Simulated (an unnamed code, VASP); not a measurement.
Two plane-wave programs on Ag2IBr

File POSCAR:

```
Ag2IBr
1.0
    4.3239683344      0.0000000000      0.0000000000
    0.0000000000      4.3239683344      0.0000000000
    0.0000000000      0.0000000000      6.0214622060
Br Ag I
1 2 1
Direct
    0.0000000000      0.0000000000      0.0000000000
    0.0000000000      0.0000000000      0.5000000000
    0.5000000000      0.5000000000      0.0000000000
    0.5000000000      0.5000000000      0.5000000000
```

The input INCAR.step1:

```
  ALGO = Normal
  EDIFF = 1E-4
  ENCUT = 520
  GGA = PE
  ISMEAR = 0
  LASPH = T
  LCHARG = F
  LREAL = F
  LWAVE = T
  NBANDS = 26
  NELM = 80
  PREC = Accurate
  SIGMA = 0.01
```

The input INCAR.step2:

```
  ALGO = Normal
  EDIFF = 1E-7
  ENCUT = 520
  ISIF = 2
  ISMEAR = 0
  ISTART = 1
  LASPH = T
  LCHARG = F
  LMIXTAU = T
  LREAL = F
  LWAVE = F
  METAGGA = R2SCAN
  NBANDS = 26
  NELM = 80
  PREC = Accurate
  SIGMA = 0.01
```

KPOINTS

```
k-points
0
Gamma
  6 6 4
```

Input for the unnamed code:

```yaml
crystal:
  lattice:
    - [4.3239683344, 0.0, 0.0]
    - [0.0, 4.3239683344, 0.0]
    - [0.0, 0.0, 6.021462206]
  atoms:
    - { symbol: Br, position: [0.0, 0.0, 0.0] }
    - { symbol: Ag, position: [0.0, 0.0, 0.5] }
    - { symbol: I, position: [0.5, 0.5, 0.5] }
    - { symbol: Ag, position: [0.5, 0.5, 0.0] }
kpoints:
  mp_grid: { grid: [6, 6, 4] }
hamiltonian:
  xc: r2scan
scf:
  occupations: { method: fixed }
  n_extra_bands: 5
output:
  forces: true
  stress: true
  eigenvalues: true
```

Alike in both runs: task single point; functional r2SCAN; k mesh 6 × 6 × 4; no spin polarisation.

|  | VASP | unnamed code |
| --- | --- | --- |
| version | VASP 6.6.1 | unnamed code |
| potentials or method | VASP PAW PBE potentials, release 64 (Br, Ag, I) | plane waves, PAW |
| plane-wave cutoff (eV) | 520 | 500 |
| occupations | gaussian, width 0.01 eV | fixed |
| valence electrons in the cell | 36 | 62 |

|  | VASP | unnamed code | unnamed code less VASP |
| --- | --- | --- | --- |
| gap on the k mesh at the Fermi level (eV) | 1.13 | 1.17 | +0.040 |
| pressure (GPa) | -2.2 | -2.1 | +0.06 |

VASP's potentials were made for PBE, not for r2SCAN. VASP's potentials hold 36 valence electrons a cell and the unnamed code's 62, so a difference there can come from the potentials and not from the codes.

Spin-orbit coupling is off throughout.

Cost of the runs:

|  | unnamed code | VASP |
| --- | --- | --- |
| wall time | 9.9 s | not given |
| run on | 2 threads | 1 core |
| processor | Arm Neoverse V1 | Intel Xeon Platinum 8259CL (Skylake/Cascade Lake) |
| launch command | `dft run input.yaml --threads 2 --pin off --max-ram 2764MiB --backend cpu --events-out ev --progress --plain --runs-dir out` | `mpirun -np 1 vasp_std > vasp.out` |

Each time is that of a single run on a shared host, so it is rough. A time includes anything else that the run computed. The unnamed code was a development build.
